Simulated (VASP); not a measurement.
# MgO (Amm2) in VASP: a series of runs

Runs on MgO. Level: LDA. Tasks: single point.

Everything below comes from runs of VASP 6.6.1. Logs are shortened: lines on timing, memory, paths and dates and some standing lists are left out, and cuts for length are marked.

## Step 1: The cell of the first run

Symmetry: Amm2, No. 38, orthorhombic system. The conventional cell has a = 4.161 Å, b = 5.884 Å, c = 5.884 Å, α = 90.00°, β = 90.00°, γ = 90.00°. Within 2.3 Å of Mg (site symmetry mm2) lie 4 O at 1.75 to 2.14 Å. Mg (site symmetry mm2) has 6 O at 2.08 Å and 1 Mg at 2.42 Å within 2.8 Å. Mg (site symmetry m) has 6 O at 2.08 Å and 2 Mg at 2.72 Å within 2.8 Å. O (site symmetry m) has 5 Mg at 1.75 to 2.08 Å within 2.3 Å. O (site symmetry mm2) has 6 Mg at 2.08 to 2.14 Å within 2.8 Å. Within 2.8 Å of O (site symmetry mm2) lie 6 Mg at 2.08 Å.

## Step 2: Single point, LDA (atom 1 (Mg) moved by -0.520 Å along [1 1 0] and +0.000 Å along [0 0 1])

Input file INCAR:

```
PREC = Accurate
ENCUT = 840
EDIFF = 1E-6
ISMEAR = 0
SIGMA = 0.05
LREAL = False
LASPH = True
NELM = 120
ALGO = Normal
ISIF = 2
LWAVE = False
LCHARG = True
GGA = CA
LELF = True
LVHAR = True
NBANDS = 42
GGA_COMPAT = False
```

Input file KPOINTS:

```
regular mesh
0
Gamma
  6 6 6
```

Input file POSCAR:

```
MgO
1.0
    4.1607146133      0.0000000000      0.0000000000
    0.0000000000     -4.1607146133      0.0000000000
    0.0000000000      0.0000000000     -4.1607146133
Mg O
4 4
Direct
   -0.0883731667      1.0883731667      1.0000000000
    0.5000000000      0.5000000000      1.0000000000
    0.5000000000      1.0000000000      0.5000000000
    0.0000000000      0.5000000000      0.5000000000
    0.5000000000      0.0000000000      0.0000000000
    0.0000000000      0.5000000000      0.0000000000
    0.0000000000      0.0000000000      0.5000000000
    0.5000000000      0.5000000000      0.5000000000
```

Potentials or basis: VASP PAW LDA potentials, release 64 (Mg_sv, O).

The run is started by

```bash
$ cat potpaw_LDA.64/Mg_sv/POTCAR potpaw_LDA.64/O/POTCAR > POTCAR
$ mpirun -np 1 vasp_std > vasp.out
```

OUTCAR:

```text
PREC = Accurate
   ENCUT = 840
   EDIFF = 1E-6
   ISMEAR = 0
   LREAL = False
   LASPH = True
   NELM = 120
   ISIF = 2
   GGA = CA

 ion  position               nearest neighbor table
   1  0.912  0.088  0.000-   5 1.75   6 1.75
   2  0.500  0.500  0.000-   5 2.08   6 2.08   8 2.08   8 2.08   5 2.08   6 2.08
   3  0.500  0.000  0.500-   5 2.08   7 2.08   8 2.08   5 2.08   8 2.08   7 2.08
   4  0.000  0.500  0.500-   6 2.08   7 2.08   8 2.08   6 2.08   7 2.08   8 2.08
   5  0.500  0.000  0.000-   1 1.75   2 2.08   3 2.08   3 2.08   2 2.08
   6  0.000  0.500  0.000-   1 1.75   2 2.08   4 2.08   4 2.08   2 2.08
   7  0.000  0.000  0.500-   3 2.08   4 2.08   4 2.08   3 2.08
   8  0.500  0.500  0.500-   2 2.08   3 2.08   4 2.08   2 2.08   3 2.08   4 2.08

  LATTYP: Found a simple cubic cell.
 ALAT       =     4.1607146133

  Lattice vectors:

 A1 = (   4.1607146133,   0.0000000000,   0.0000000000)
 A2 = (   0.0000000000,  -4.1607146133,   0.0000000000)
 A3 = (   0.0000000000,   0.0000000000,  -4.1607146133)

Analysis of symmetry for initial positions (statically):
=====================================================================
 Subroutine PRICEL returns:
 Original cell was already a primitive cell.

 Routine SETGRP: Setting up the symmetry group for a
 simple cubic supercell.

 Subroutine GETGRP returns: Found  4 space group operations
 (whereof  4 operations were pure point group operations)
 out of a pool of 48 trial point group operations.

The static configuration has the point symmetry C_2v.

Analysis of symmetry for dynamics (positions and initial velocities):
=====================================================================
 Subroutine PRICEL returns:
 Original cell was already a primitive cell.

 Routine SETGRP: Setting up the symmetry group for a
 simple cubic supercell.

 Subroutine GETGRP returns: Found  4 space group operations
 (whereof  4 operations were pure point group operations)
 out of a pool of 48 trial point group operations.

The dynamic configuration has the point symmetry C_2v.

 Subroutine INISYM returns: Found  4 space group operations
 (whereof  4 operations are pure point group operations),
 and found     1 'primitive' translations

----------------------------------------------------------------------------------------

                                     Primitive cell

  volume of cell :      72.0284

  direct lattice vectors                    reciprocal lattice vectors
     4.160714613  0.000000000  0.000000000     0.240343329  0.000000000  0.000000000
     0.000000000 -4.160714613  0.000000000     0.000000000 -0.240343329  0.000000000
     0.000000000  0.000000000 -4.160714613     0.000000000  0.000000000 -0.240343329

  length of vectors
     4.160714613  4.160714613  4.160714613     0.240343329  0.240343329  0.240343329

  position of ions in fractional coordinates (direct lattice)
     0.911626833  0.088373167  0.000000000
     0.500000000  0.500000000  0.000000000
     0.500000000  0.000000000  0.500000000
     0.000000000  0.500000000  0.500000000
     0.500000000  0.000000000  0.000000000
     0.000000000  0.500000000  0.000000000
     0.000000000  0.000000000  0.500000000
     0.500000000  0.500000000  0.500000000

  ion indices of the primitive-cell ions
   primitive index   ion index
                 1           1
                 2           2
                 3           3
                 4           4
                 5           5
                 6           6
                 7           7
                 8           8

----------------------------------------------------------------------------------------

 KPOINTS: regular mesh

Automatic generation of k-mesh.
 Grid dimensions read from file:
 generate k-points for:    6    6    6

 Generating k-lattice:

  Cartesian coordinates                     Fractional coordinates (reciprocal lattice)
     0.040057221  0.000000000  0.000000000     0.166666667  0.000000000  0.000000000
     0.000000000 -0.040057221  0.000000000     0.000000000  0.166666667  0.000000000
     0.000000000  0.000000000 -0.040057221     0.000000000  0.000000000  0.166666667

  Length of vectors
     0.040057221  0.040057221  0.040057221

  Shift w.r.t. Gamma in fractional coordinates (k-lattice)
     0.000000000  0.000000000  0.000000000

 Subroutine IBZKPT returns following result:
 ===========================================

 Found     52 irreducible k-points:

 Following reciprocal coordinates:
            Coordinates               Weight
  0.000000  0.000000  0.000000      1.000000
  0.166667  0.000000  0.000000      4.000000
  0.000000  0.000000  0.166667      2.000000
  0.333333  0.000000  0.000000      4.000000
  0.000000  0.000000  0.333333      2.000000
  0.500000  0.000000  0.000000      2.000000
[... 16 lines left out ...]
  0.333333  0.000000  0.500000      4.000000
  0.500000  0.500000  0.000000      1.000000
 [... further k-points ...]
   k-points           NKPTS =     52   k-points in BZ     NKDIM =     52   number of bands    NBANDS=     42
   number of dos      NEDOS =    301   number of ions     NIONS =      8
   total plane-waves  NPLWV =  64000
   dimension x,y,z NGX =    40 NGY =   40 NGZ =   40
   dimension x,y,z NGXF=    80 NGYF=   80 NGZF=   80
   ions per type =               4   4
   NGX,Y,Z   is equivalent  to a cutoff of  15.98, 15.98, 15.98 a.u.
   NGXF,Y,Z  is equivalent  to a cutoff of  31.96, 31.96, 31.96 a.u.
 SYSTEM =  unknown system
   PREC   = accura    normal or accurate (medium, high low for compatibility)
   ISTART =      0    job   : 0-new  1-cont  2-samecut
   ICHARG =      2    charge: 1-file 2-atom 10-const
   ISPIN  =      1    spin polarized calculation?
   LNONCOLLINEAR =      F non collinear calculations
   LSORBIT =      F    spin-orbit coupling
   LASPH  =      T    aspherical Exc in radial PAW
   ENCUT  =  840.0 eV  61.74 Ry    7.86 a.u.   9.83  9.83  9.83*2*pi/ulx,y,z
   NELM   =    120;   NELMIN=  2; NELMDL= -5     # of ELM steps
   EDIFF  = 0.1E-05   stopping-criterion for ELM
   LREAL  =      F    real-space projection
   EDIFFG = 0.1E-04   stopping-criterion for IOM
   NSW    =      0    number of steps for IOM
   IBRION =     -1    ionic relax: 0-MD 1-quasi-New 2-CG
   NFREE  =      0    steps in history (QN), initial steepest desc. (CG)
   ISIF   =      2    stress and relaxation
   ISYM   =      2    0-nonsym 1-usesym 2-fastsym
   POTIM  = 0.5000    time-step for ionic-motion
   TEBEG  =    0.0;   TEEND  =   0.0 temperature during run
   PSTRESS=    0.0 pullay stress
   NELECT =      64.0000    total number of electrons
   NUPDOWN=      -1.0000    fix difference up-down
   EMIN   =  10.00;   EMAX   =-10.00  energy-range for DOS
   EFERMI =   0.00;   METHOD = LEGACY
   ISMEAR =     0;   SIGMA  =   0.05  broadening in eV -4-tet -1-fermi 0-gaus
   EFERMI_NEDOS =   21; number of points for ismear=-14 and -15
   IALGO  =     38    algorithm
   IMIX   =      4    mixing-type and parameters
     AMIX     =   0.40;   BMIX     =  1.00
     AMIX_MAG =   1.60;   BMIX_MAG =  1.00
  volume/ion in A,a.u.               =       9.00        60.76
  Fermi-wavevector in a.u.,A,eV,Ry     =   1.573863  2.974170 33.702235  2.477044
  Thomas-Fermi vector in A             =   2.675083
   LORBIT       =      0    0 simple, 1 ext, 2 COOP (PROOUT), +10 PAW based schemes
   GGA     = CA    functional components
   LHFCALC =     F    Hartree Fock is set to
   AEXX    =    0.0000 exact exchange contribution
   IVDW    =     0    specifies the selected vdW correction
   LEPSILON=     F    determine dielectric tensor
   LRPA    =     F    only Hartree local field effects (RPA)
 non-spin polarized calculation
 Gauss-broadening in eV      SIGMA  =   0.05
  energy-cutoff  :      840.00
  volume of cell :       72.03
 maximum number of plane-waves:      4012
   NGX = 19   NGY = 19   NGZ = 19

 number of electron      63.9999993 magnetization

 Free energy of the ion-electron system (eV)
  ---------------------------------------------------
  ext. energy  EPLUGINS =         0.00000000
  ---------------------------------------------------
  free energy    TOTEN  =       -51.27392646 eV

  energy without entropy =      -51.27392646  energy(sigma->0) =      -51.27392646

 E-fermi :   3.1628     XC(G=0): -12.0934

 val. band max:        2.7992277974   @ k =   0.0000   0.0000   0.0000
 cond. band min:       7.7646674114   @ k =   0.0000   0.0000   0.0000
 fundamental gap:      4.9654396140
 Fermi energy:         3.1627506452

 k-point     1 :       0.0000    0.0000    0.0000
  band No.  band energies     occupation
      1     -68.6157      2.00000
      2     -68.4308      2.00000
      3     -68.4231      2.00000
      4     -68.1789      2.00000
      5     -36.1688      2.00000
      6     -36.1217      2.00000
[... 34 lines left out ...]
     41      16.0943      0.00000
     42      16.1681      0.00000

 k-point     2 :       0.1667    0.0000    0.0000
  band No.  band energies     occupation
      1     -68.6158      2.00000
      2     -68.4303      2.00000
      3     -68.4238      2.00000
      4     -68.1790      2.00000
      5     -36.1688      2.00000
      6     -36.1208      2.00000
[... 34 lines left out ...]
     41      16.0157      0.00000
     42      16.1291      0.00000

 k-point     3 :       0.0000    0.0000    0.1667
  band No.  band energies     occupation
      1     -68.6158      2.00000
      2     -68.4308      2.00000
      3     -68.4233      2.00000
      4     -68.1790      2.00000
      5     -36.1681      2.00000
      6     -36.1209      2.00000
[... 34 lines left out ...]
     41      15.9373      0.00000
     42      16.1849      0.00000

 k-point     4 :       0.3333    0.0000    0.0000
  band No.  band energies     occupation
      1     -68.6158      2.00000
      2     -68.4290      2.00000
      3     -68.4253      2.00000
      4     -68.1792      2.00000
      5     -36.1686      2.00000
      6     -36.1191      2.00000
[... 844 lines left out ...]
     41      15.6251      0.00000
     42      15.9514      0.00000

 k-point    23 :       0.3333    0.0000    0.5000
  band No.  band energies     occupation
      1     -68.6156      2.00000
      2     -68.4290      2.00000
      3     -68.4251      2.00000
      4     -68.1794      2.00000
      5     -36.1692      2.00000
      6     -36.1223      2.00000
[... 34 lines left out ...]
     41      15.7386      0.00000
     42      16.0770      0.00000

 k-point    24 :       0.5000    0.5000    0.0000
  band No.  band energies     occupation
      1     -68.6156      2.00000
      2     -68.4274      2.00000
      3     -68.4271      2.00000
      4     -68.1793      2.00000
      5     -36.1714      2.00000
      6     -36.1151      2.00000
[... 34 lines left out ...]
     41      15.7780      0.00000
     42      16.6737      0.00000

 [... further k-points ...]
[... 5 lines left out ...]
  --------------------------------------------------------------------------------------
  -------------------------------------------------------------------------------------
  Total        6.2094802      6.2094802      0.4451087     -1.1829523      0.0000000      0.0000000
  in kB      138.1217407    138.1217407      9.9008601    -26.3132219      0.0000000      0.0000000
  external PRESSURE =      95.3814472 kB  Pullay stress =       0.0000000 kB

 VOLUME and BASIS-vectors are now :
 -----------------------------------------------------------------------------
  energy-cutoff  :      840.00
  volume of cell :       72.03
      direct lattice vectors                 reciprocal lattice vectors
     4.160714613  0.000000000  0.000000000     0.240343329  0.000000000  0.000000000
     0.000000000 -4.160714613  0.000000000     0.000000000 -0.240343329  0.000000000
     0.000000000  0.000000000 -4.160714613     0.000000000  0.000000000 -0.240343329

 POSITION                                       TOTAL-FORCE (eV/Angst)
 -----------------------------------------------------------------------------------
      3.79302     -0.36770      0.00000         5.023381      5.023381      0.000000
      2.08036     -2.08036      0.00000        -1.369846     -1.369846      0.000000
      2.08036      0.00000     -2.08036        -0.939269      0.351447      0.000000
      0.00000     -2.08036     -2.08036         0.351447     -0.939269      0.000000
      2.08036      0.00000      0.00000        -2.604141     -0.015917      0.000000
      0.00000     -2.08036      0.00000        -0.015917     -2.604141      0.000000
      0.00000      0.00000     -2.08036        -0.585781     -0.585781      0.000000
      2.08036     -2.08036     -2.08036         0.140125      0.140125      0.000000
 -----------------------------------------------------------------------------------
    total drift:                               -0.000088     -0.000088      0.000000

  FREE ENERGIE OF THE ION-ELECTRON SYSTEM (eV)
  ---------------------------------------------------
  free  energy   TOTEN  =       -51.2739264592 eV

  energy  without entropy=      -51.2739264592  energy(sigma->0) =      -51.27392646
```

It took 4.6 min on 1 thread of AMD EPYC 7R43 (Zen 3), shared host; peak memory 0.31 GiB.

What came out:

| Item | Value |
| --- | --- |
| Free energy | -51.2739 eV |
| Pressure | 9.5 GPa |
| Largest force | 7.104 eV/Å |
| Band gap on the k mesh | 4.97 eV |

Forces in eV/Å, atoms in the order of the input:
```
Mg   5.023  5.023  0.000
Mg  -1.370 -1.370  0.000
Mg  -0.939  0.351  0.000
Mg   0.351 -0.939  0.000
O   -2.604 -0.016  0.000
O   -0.016 -2.604  0.000
O   -0.586 -0.586  0.000
O    0.140  0.140  0.000
```

Caveat: the cell differs from its parent crystal (atom 1 (Mg) moved by -0.520 Å along [1 1 0] and +0.000 Å along [0 0 1]); the stress differs along the axes, from 1 to 14 GPa; forces of over 1 eV/Å act on the atoms, so gaps and moduli don't describe the material at rest.

## Step 3: Single point, LDA (atom 1 (Mg) moved by -0.312 Å along [1 1 0] and +0.000 Å along [0 0 1])

Input file INCAR:

```
SYSTEM = MgO
PREC = Accurate
ENCUT = 840
EDIFF = 1E-6
ISMEAR = 0
SIGMA = 0.05
LREAL = .FALSE.
LASPH = .TRUE.
NELM = 120
ALGO = Normal
ISIF = 2
LWAVE = .FALSE.
LCHARG = .TRUE.
LELF = .TRUE.
LVHAR = .TRUE.
NBANDS = 42
GGA_COMPAT = .FALSE.
```

Input file KPOINTS:

```
Automatic mesh
0
G
  6 6 6
  0 0 0
```

POSCAR, as its differences from that of step 2:

```diff
@@ -8,3 +8,3 @@
 Direct
-   -0.0883731667      1.0883731667      1.0000000000
+   -0.0530239000      1.0530239000      1.0000000000
     0.5000000000      0.5000000000      1.0000000000
```

Potentials or basis: VASP PAW LDA potentials, release 64 (Mg_sv, O).

The run is started by

```bash
$ cat potpaw_LDA.64/Mg_sv/POTCAR potpaw_LDA.64/O/POTCAR > POTCAR
$ mpirun -np 1 vasp_std > vasp.out
```

Run time: 3.6 min. Hardware: 1 thread of Intel Xeon Platinum 8259CL at 2.50GHz (Skylake/Cascade Lake), shared host; peak memory 0.35 GiB.

Results (log left out):

- Free energy: -52.3834 eV
- Pressure: 3.7 GPa
- Largest force: 3.713 eV/Å
- Band gap on the k mesh: 5.01 eV

Forces on the atoms (eV/Å):
```
Mg   2.625  2.625  0.000
Mg  -0.678 -0.678  0.000
Mg  -0.588  0.193  0.000
Mg   0.193 -0.588  0.000
O   -1.055 -0.230  0.000
O   -0.230 -1.055  0.000
O   -0.341 -0.341  0.000
O    0.073  0.073  0.000
```

Stress tensor (GPa, compression positive):
```
 5.22 -0.47  0.00
-0.47  5.22  0.00
 0.00  0.00  0.60
```

Levels at points of the mesh, in eV from the valence-band top:
```
           k point  band 30  band 31  band 32  band 33  band 34  band 35
(0.00, 0.00, 0.00)    -0.03    -0.01     0.00     5.01     8.86     8.95
(0.50, 0.00, 0.00)    -0.82    -0.74    -0.73     8.17     8.41    10.65
(0.00, 0.00, 0.50)    -0.77    -0.76    -0.75     8.33     8.34    10.85
(0.50, 0.50, 0.00)    -0.70    -0.68    -0.62     9.40     9.64     9.68
(0.00, 0.50, 0.50)    -0.74    -0.70    -0.60     9.52     9.55     9.74
(0.50, 0.50, 0.50)    -0.67    -0.62    -0.59     7.87     7.97     7.98
```

Caveat: the cell differs from its parent crystal (atom 1 (Mg) moved by -0.312 Å along [1 1 0] and +0.000 Å along [0 0 1]); the cell stands under pressure; forces of over 1 eV/Å act on the atoms, so gaps and moduli don't describe the material at rest.

## Step 4: Single point, LDA (atom 1 (Mg) moved by -0.208 Å along [1 1 0] and +0.000 Å along [0 0 1])

Input file INCAR:

```
SYSTEM = MgO
PREC = Accurate ; ENCUT = 840
EDIFF = 1E-6 ; ISMEAR = 0
SIGMA = 0.05 ; LREAL = .False.
LASPH = .True. ; NELM = 120
ALGO = Normal ; ISIF = 2
LWAVE = .False. ; LCHARG = .True.
GGA = CA ; LELF = .True.
LVHAR = .True. ; NBANDS = 42
GGA_COMPAT = .False.
```

Input file KPOINTS:

```
regular mesh
0
Gamma
  6 6 6
  0 0 0
```

POSCAR, as its differences from that of step 3:

```diff
@@ -8,3 +8,3 @@
 Direct
-   -0.0530239000      1.0530239000      1.0000000000
+   -0.0353492667      1.0353492667      1.0000000000
     0.5000000000      0.5000000000      1.0000000000
```

The run is started by

```bash
$ cat potpaw_LDA.64/Mg_sv/POTCAR potpaw_LDA.64/O/POTCAR > POTCAR
$ mpirun -np 1 vasp_std > vasp.out
```

It took 4 min on 1 thread of AMD EPYC 7R43 (Zen 3), shared host; peak memory 0.3 GiB.

Results (log left out):

* Free energy: -52.6965 eV
* Pressure: 1.9 GPa
* Largest force: 2.340 eV/Å
* Band gap on the k mesh: 5.03 eV

Forces in eV/Å, atoms in the order of the input:
```
Mg   1.655  1.655  0.000
Mg  -0.423 -0.423  0.000
Mg  -0.397  0.125  0.000
Mg   0.125 -0.397  0.000
O   -0.589 -0.192  0.000
O   -0.192 -0.589  0.000
O   -0.224 -0.224  0.000
O    0.046  0.046  0.000
```

Stress tensor (GPa, compression positive):
```
 2.55 -0.14  0.00
-0.14  2.55  0.00
 0.00  0.00  0.50
```

Levels at points of the mesh, in eV from the valence-band top:
| k point | band 29 | band 30 | band 31 | band 32 | band 33 | band 34 | band 35 | band 36 |
| --- | --- | --- | --- | --- | --- | --- | --- | --- |
| (0.00, 0.00, 0.00) | -1.40 | -0.02 | -0.01 | 0.00 | 5.03 | 8.90 | 8.95 | 8.97 |
| (0.50, 0.00, 0.00) | -0.80 | -0.80 | -0.76 | -0.75 | 8.25 | 8.40 | 10.79 | 11.21 |
| (0.00, 0.00, 0.50) | -0.81 | -0.77 | -0.77 | -0.77 | 8.34 | 8.34 | 10.94 | 10.98 |
| (0.50, 0.50, 0.00) | -0.75 | -0.71 | -0.70 | -0.67 | 9.51 | 9.66 | 9.68 | 9.82 |
| (0.00, 0.50, 0.50) | -0.73 | -0.72 | -0.71 | -0.66 | 9.58 | 9.61 | 9.71 | 9.77 |
| (0.50, 0.50, 0.50) | -0.70 | -0.69 | -0.67 | -0.66 | 7.93 | 7.97 | 7.98 | 8.01 |

Caveat: the cell differs from its parent crystal (atom 1 (Mg) moved by -0.208 Å along [1 1 0] and +0.000 Å along [0 0 1]); forces of over 1 eV/Å act on the atoms, so gaps and moduli don't describe the material at rest.

## Step 5: Overview

```tsv
cell	gap on the mesh (eV)	pressure (GPa)	largest force (eV/Å)
as given, atomic positions A	4.97	9.5	7.10
as given, atomic positions B	5.01	3.7	3.71
as given, atomic positions C	5.03	1.9	2.34
```

Alike in all rows: task single point; level LDA; potentials or basis VASP PAW LDA potentials, release 64 (Mg_sv, O); no spin polarisation; k mesh 6 × 6 × 6; cutoff (eV) 840; smearing gaussian 0.05 eV.

Caveats: forces of over 1 eV/Å act on the atoms, so gaps and moduli don't describe the material at rest; the stress differs along the axes, from 1 to 14 GPa (at least some runs); the cell stands under pressure (at least some runs).

Absolute energies hang on the potentials; compare differences alone.
